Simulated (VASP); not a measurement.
# Sc5WS2 (an interface model) in VASP: single point with r2SCAN+rVV10

Aim: the single point of Sc5WS2 (an interface model) with r2SCAN+rVV10.

Everything below comes from runs of VASP 6.6.1. Logs are shortened: lines on timing, memory, paths and dates and some standing lists are left out, and cuts for length are marked.

## 1. The cell of the first run

The cell holds layers of an interface, 8 atoms: a = 3.170 Å, b = 3.170 Å, c = 30.382 Å, α = 90.00°, β = 90.00°, γ = 120.00°.

## 2. Single point, r2SCAN+rVV10

File POSCAR:

```
Sc5WS2
1.0
    3.1699807571      0.0000000000      0.0000000000
   -1.5849903785      2.7452838651      0.0000000000
    0.0000000000      0.0000000000     30.3819365498
Sc S W
5 2 1
Direct
    0.3333333333      0.6666666667      0.2304000599
    0.6666666667      0.3333333333      0.3174072694
    0.3333333333      0.6666666667      0.4062852922
    0.6666666667      0.3333333333      0.4936220408
    0.3333333333      0.6666666667      0.5795910899
    0.3333333333      0.6666666667      0.6666046582
    0.3333333333      0.6666666667      0.7706749713
    0.6666666667      0.3333333333      0.7193670415
```

File INCAR.step1:

```
PREC     = Accurate       # precision mode
ENCUT    = 440            # plane-wave cutoff, eV
ISMEAR   = 1              # smearing method
SIGMA    = 0.1            # smearing width, eV
LREAL    = F              # projectors in reciprocal space
LASPH    = T              # aspherical terms in the spheres
NELM     = 120            # most SCF steps
LDIPOL   = T            
IDIPOL   = 3            
DIPOL    = 0.5 0.5 0.523
NBANDS   = 50             # bands
GGA      = PE             # functional
ALGO     = Normal         # electronic algorithm
EDIFF    = 1E-5           # SCF threshold, eV
LWAVE    = T              # write WAVECAR
LCHARG   = F              # write CHGCAR
GGA_COMPAT= F            
NELMDL   = -8
```

File INCAR.step2:

```
PREC     = Accurate       # precision mode
ENCUT    = 440            # plane-wave cutoff, eV
EDIFF    = 1E-6           # SCF threshold, eV
ISMEAR   = 1              # smearing method
SIGMA    = 0.1            # smearing width, eV
LREAL    = F              # projectors in reciprocal space
LASPH    = T              # aspherical terms in the spheres
NELM     = 120            # most SCF steps
ALGO     = Normal         # electronic algorithm
ISIF     = 2              # what is computed and relaxed
LWAVE    = F              # write WAVECAR
LCHARG   = T              # write CHGCAR
LDIPOL   = T            
IDIPOL   = 3            
DIPOL    = 0.5 0.5 0.523
METAGGA  = R2SCAN         # meta-GGA
LMIXTAU  = T            
LUSE_VDW = T            
IVDW_NL  = 2            
BPARAM   = 11.95        
CPARAM   = 0.0093       
LELF     = T              # ELF
LVHAR    = T            
LVACPOTAV= T            
NBANDS   = 50             # bands
ISTART   = 1            
GGA_COMPAT= F
```

File KPOINTS:

```
Automatic mesh
0
Gamma
  10 10 1
```

Potentials or basis: VASP PAW PBE potentials, release 64 (Sc_sv, S, W_sv).

Launch:

```bash
cat potpaw_PBE.64/Sc_sv/POTCAR potpaw_PBE.64/S/POTCAR potpaw_PBE.64/W_sv/POTCAR > POTCAR
cp INCAR.step1 INCAR
mpirun -np 1 vasp_std > vasp.out
cp INCAR.step2 INCAR
mpirun -np 1 vasp_std > vasp.out
```

OUTCAR:

```text
PREC = Accurate
   ENCUT = 440
   EDIFF = 1E-6
   ISMEAR = 1
   LREAL = F
   LASPH = T
   NELM = 120
   ISIF = 2
   METAGGA = R2SCAN
   IVDW_NL = 2
   BPARAM = 11.95
   ISTART = 1

 ion  position               nearest neighbor table
   1  0.333  0.667  0.230-   2 3.22   2 3.22   2 3.22
   2  0.667  0.333  0.317-   1 3.22   1 3.22   1 3.22   3 3.26   3 3.26   3 3.26
   3  0.333  0.667  0.406-   4 3.22   4 3.22   4 3.22   2 3.26   2 3.26   2 3.26
   4  0.667  0.333  0.494-   5 3.19   5 3.19   5 3.19   3 3.22   3 3.22   3 3.22
   5  0.333  0.667  0.580-   6 2.64   4 3.19   4 3.19   4 3.19
   6  0.333  0.667  0.667-   8 2.43   8 2.43   8 2.43   5 2.64
   7  0.333  0.667  0.771-   8 2.40   8 2.40   8 2.40
   8  0.667  0.333  0.719-   7 2.40   7 2.40   7 2.40   6 2.43   6 2.43   6 2.43

  LATTYP: Found a hexagonal cell.
 ALAT       =     3.1699807571
 C/A-ratio  =     9.5842652930

  Lattice vectors:

 A1 = (   3.1699807571,   0.0000000000,   0.0000000000)
 A2 = (  -1.5849903785,   2.7452838651,   0.0000000000)
 A3 = (   0.0000000000,   0.0000000000,  30.3819365498)

Analysis of symmetry for initial positions (statically):
=====================================================================
 Subroutine PRICEL returns:
 Original cell was already a primitive cell.

 Routine SETGRP: Setting up the symmetry group for a
 hexagonal supercell.

 Subroutine GETGRP returns: Found  6 space group operations
 (whereof  6 operations were pure point group operations)
 out of a pool of 24 trial point group operations.

The static configuration has the point symmetry C_3v.

Analysis of symmetry for dynamics (positions and initial velocities):
=====================================================================
 Subroutine PRICEL returns:
 Original cell was already a primitive cell.

 Routine SETGRP: Setting up the symmetry group for a
 hexagonal supercell.

 Subroutine GETGRP returns: Found  6 space group operations
 (whereof  6 operations were pure point group operations)
 out of a pool of 24 trial point group operations.

The dynamic configuration has the point symmetry C_3v.

 Subroutine INISYM returns: Found  6 space group operations
 (whereof  6 operations are pure point group operations),
 and found     1 'primitive' translations

----------------------------------------------------------------------------------------

                                     Primitive cell

  volume of cell :     264.3987

  direct lattice vectors                    reciprocal lattice vectors
     3.169980757  0.000000000  0.000000000     0.315459328  0.182130528  0.000000000
    -1.584990378  2.745283865  0.000000000     0.000000000  0.364261056  0.000000000
     0.000000000  0.000000000 30.381936550     0.000000000  0.000000000  0.032914294

  length of vectors
     3.169980757  3.169980757 30.381936550     0.364261056  0.364261056  0.032914294

  position of ions in fractional coordinates (direct lattice)
     0.333333333  0.666666667  0.230400060
     0.666666667  0.333333333  0.317407269
     0.333333333  0.666666667  0.406285292
     0.666666667  0.333333333  0.493622041
     0.333333333  0.666666667  0.579591090
     0.333333333  0.666666667  0.666604658
     0.333333333  0.666666667  0.770674971
     0.666666667  0.333333333  0.719367041

  ion indices of the primitive-cell ions
   primitive index   ion index
                 1           1
                 2           2
                 3           3
                 4           4
                 5           5
                 6           6
                 7           7
                 8           8

----------------------------------------------------------------------------------------

 KPOINTS: Automatic mesh

Automatic generation of k-mesh.
 Grid dimensions read from file:
 generate k-points for:   10   10    1

 Generating k-lattice:

  Cartesian coordinates                     Fractional coordinates (reciprocal lattice)
     0.031545933  0.018213053  0.000000000     0.100000000  0.000000000  0.000000000
     0.000000000  0.036426106  0.000000000     0.000000000  0.100000000  0.000000000
     0.000000000  0.000000000  0.032914294     0.000000000  0.000000000  1.000000000

  Length of vectors
     0.036426106  0.036426106  0.032914294

  Shift w.r.t. Gamma in fractional coordinates (k-lattice)
     0.000000000  0.000000000  0.000000000

 Subroutine IBZKPT returns following result:
 ===========================================

 Found     14 irreducible k-points:

 Following reciprocal coordinates:
            Coordinates               Weight
  0.000000  0.000000  0.000000      1.000000
  0.100000  0.000000  0.000000      6.000000
  0.200000  0.000000  0.000000      6.000000
  0.300000  0.000000  0.000000      6.000000
  0.400000  0.000000  0.000000      6.000000
  0.500000  0.000000  0.000000      3.000000
  0.100000  0.100000  0.000000      6.000000
  0.200000  0.100000  0.000000     12.000000
  0.300000  0.100000  0.000000     12.000000
  0.400000  0.100000  0.000000     12.000000
  0.200000  0.200000  0.000000      6.000000
  0.300000  0.200000  0.000000     12.000000
  0.400000  0.200000  0.000000      6.000000
  0.300000  0.300000  0.000000      6.000000
   k-points           NKPTS =     14   k-points in BZ     NKDIM =     14   number of bands    NBANDS=     50
   number of dos      NEDOS =    301   number of ions     NIONS =      8
   total plane-waves  NPLWV = 120960
   dimension x,y,z NGX =    24 NGY =   24 NGZ =  210
   dimension x,y,z NGXF=    48 NGYF=   48 NGZF=  420
   ions per type =               5   2   1
   NGX,Y,Z   is equivalent  to a cutoff of  12.59, 12.59, 11.49 a.u.
   NGXF,Y,Z  is equivalent  to a cutoff of  25.17, 25.17, 22.98 a.u.
 SYSTEM =  unknown system
   PREC   = accura    normal or accurate (medium, high low for compatibility)
   ISTART =      1    job   : 0-new  1-cont  2-samecut
   ICHARG =      0    charge: 1-file 2-atom 10-const
   ISPIN  =      1    spin polarized calculation?
   LNONCOLLINEAR =      F non collinear calculations
   LSORBIT =      F    spin-orbit coupling
   LASPH  =      T    aspherical Exc in radial PAW
   ENCUT  =  440.0 eV  32.34 Ry    5.69 a.u.   5.42  5.42 51.96*2*pi/ulx,y,z
   NELM   =    120;   NELMIN=  2; NELMDL=  0     # of ELM steps
   EDIFF  = 0.1E-05   stopping-criterion for ELM
   LREAL  =      F    real-space projection
[... 7 lines left out ...]
   TEBEG  =    0.0;   TEEND  =   0.0 temperature during run
   PSTRESS=    0.0 pullay stress
   NELECT =      81.0000    total number of electrons
   NUPDOWN=      -1.0000    fix difference up-down
   EMIN   =  10.00;   EMAX   =-10.00  energy-range for DOS
   EFERMI =   0.00;   METHOD = LEGACY
   ISMEAR =     1;   SIGMA  =   0.10  broadening in eV -4-tet -1-fermi 0-gaus
   EFERMI_NEDOS =   21; number of points for ismear=-14 and -15
   IALGO  =     38    algorithm
   IMIX   =      4    mixing-type and parameters
     AMIX     =   0.40;   BMIX     =  1.00
     AMIX_MAG =   1.60;   BMIX_MAG =  1.00
  volume/ion in A,a.u.               =      33.05       223.03
  Fermi-wavevector in a.u.,A,eV,Ry     =   1.103613  2.085526 16.571368  1.217961
  Thomas-Fermi vector in A             =   2.240073
   LORBIT       =      0    0 simple, 1 ext, 2 COOP (PROOUT), +10 PAW based schemes
   METAGGA = R2SCAN    functional components
   LHFCALC =     F    Hartree Fock is set to
   AEXX    =    0.0000 exact exchange contribution
   IVDW_NL    =     2    kernel type
   BPARAM     =11.9500
   IVDW    =     0    specifies the selected vdW correction
   LEPSILON=     F    determine dielectric tensor
   LRPA    =     F    only Hartree local field effects (RPA)
 non-spin polarized calculation
 Methfessel and Paxton  Order N= 1 SIGMA  =   0.10
  energy-cutoff  :      440.00
  volume of cell :      264.40
 maximum number of plane-waves:      5659
 NGX is ok and might be reduce to    24
   NGX = 11   NGY = 11   NGZ =103

 dipolmoment           0.000000      0.000000     -0.150074 electrons x Angstroem

 number of electron      80.9999994 magnetization

 dipolmoment           0.000000      0.000000      0.023149 electrons x Angstroem

 Free energy of the ion-electron system (eV)
  ---------------------------------------------------
  ext. energy  EPLUGINS =         0.00000000
  ---------------------------------------------------
  free energy    TOTEN  =      -123.59039983 eV

  energy without entropy =     -123.58341355  energy(sigma->0) =     -123.58807107

 E-fermi :   2.0570     XC(G=0):  -7.6229

 val. band max:        2.0400887655   @ k =   0.4000   0.2000   0.0000
 cond. band min:       2.0588446867   @ k =   0.3000   0.2000   0.0000
 fundamental gap:      0.0187559212
 Fermi energy:         2.0569626622

 k-point     1 :       0.0000    0.0000    0.0000
  band No.  band energies     occupation
      1     -75.3955      2.00000
      2     -49.7280      2.00000
      3     -49.4539      2.00000
      4     -49.2739      2.00000
      5     -49.2322      2.00000
      6     -49.1700      2.00000
[... 42 lines left out ...]
     49       3.7726     -0.00000
     50       3.9100     -0.00000

 k-point     2 :       0.1000    0.0000    0.0000
  band No.  band energies     occupation
      1     -75.3936      2.00000
      2     -49.7222      2.00000
      3     -49.4479      2.00000
      4     -49.2675      2.00000
      5     -49.2270      2.00000
      6     -49.1647      2.00000
[... 42 lines left out ...]
     49       3.8885     -0.00000
     50       3.9038     -0.00000

 k-point     3 :       0.2000    0.0000    0.0000
  band No.  band energies     occupation
      1     -75.3885      2.00000
      2     -49.7071      2.00000
      3     -49.4323      2.00000
      4     -49.2505      2.00000
      5     -49.2135      2.00000
      6     -49.1509      2.00000
[... 572 lines left out ...]
     49       3.2847     -0.00000
     50       3.4120     -0.00000

 k-point    14 :       0.3000    0.3000    0.0000
  band No.  band energies     occupation
      1     -75.3731      2.00000
      2     -49.6610      2.00000
      3     -49.3848      2.00000
      4     -49.1969      2.00000
      5     -49.1739      2.00000
      6     -49.1088      2.00000
[... 42 lines left out ...]
     49       3.0557     -0.00000
     50       3.1879     -0.00000

------------------------ aborting loop because EDIFF is reached ----------------------------------------

  FORCE on cell =-STRESS in cart. coord.  units (eV):
  Direction    XX          YY          ZZ          XY          YZ          ZX
  --------------------------------------------------------------------------------------
  -------------------------------------------------------------------------------------
  Total        3.8823010      3.8823010      0.5644003      0.0000000      0.0000000      0.0000000
  in kB       23.5255860     23.5255860      3.4200972      0.0000000      0.0000000      0.0000000
  external PRESSURE =      16.8237564 kB  Pullay stress =       0.0000000 kB

 VOLUME and BASIS-vectors are now :
 -----------------------------------------------------------------------------
  energy-cutoff  :      440.00
  volume of cell :      264.40
      direct lattice vectors                 reciprocal lattice vectors
     3.169980757  0.000000000  0.000000000     0.315459328  0.182130528  0.000000000
    -1.584990378  2.745283865  0.000000000     0.000000000  0.364261056  0.000000000
     0.000000000  0.000000000 30.381936550     0.000000000  0.000000000  0.032914294

 POSITION                                       TOTAL-FORCE (eV/Angst)
 -----------------------------------------------------------------------------------
     -0.00000      1.83019      7.00000         0.000000     -0.000000     -0.069444
      1.58499      0.91509      9.64345        -0.000000     -0.000000      0.025670
     -0.00000      1.83019     12.34373         0.000000     -0.000000     -0.001262
      1.58499      0.91509     14.99719        -0.000000     -0.000000      0.007730
     -0.00000      1.83019     17.60910         0.000000     -0.000000     -0.018569
     -0.00000      1.83019     20.25274        -0.000000      0.000000      0.050537
     -0.00000      1.83019     23.41460        -0.000000     -0.000000      0.049376
      1.58499      0.91509     21.85576        -0.000000     -0.000000     -0.044038
 -----------------------------------------------------------------------------------
    total drift:                                0.000001     -0.000000      0.011891

  FREE ENERGIE OF THE ION-ELECTRON SYSTEM (eV)
  ---------------------------------------------------
  free  energy   TOTEN  =      -123.5903998254 eV

  energy  without entropy=     -123.5834135468  energy(sigma->0) =     -123.58807107

 vacuum level on the upper side and lower side of the slab         6.511         6.024
```

Wall time 1.9 h (1 thread of Intel Xeon 8259CL, shared host); peak memory 0.89 GiB.

What came out:

| Property | Result |
| --- | --- |
| Free energy | -123.5904 eV |
| Largest force | 0.069 eV/Å |
| Band gap on the k mesh | zero (an odd number of electrons rules out a gap without spin polarisation) |

Forces on the atoms (eV/Å):
```
Sc   0.000  0.000 -0.069
Sc   0.000  0.000  0.026
Sc   0.000  0.000 -0.001
Sc   0.000  0.000  0.008
Sc   0.000  0.000 -0.019
S    0.000  0.000  0.051
S    0.000  0.000  0.049
W    0.000  0.000 -0.044
```

Caveat: the PAW data sets were made with another functional, which shifts forces and pressure a little; spin-orbit coupling is left out, which moves the levels of the heavy elements.
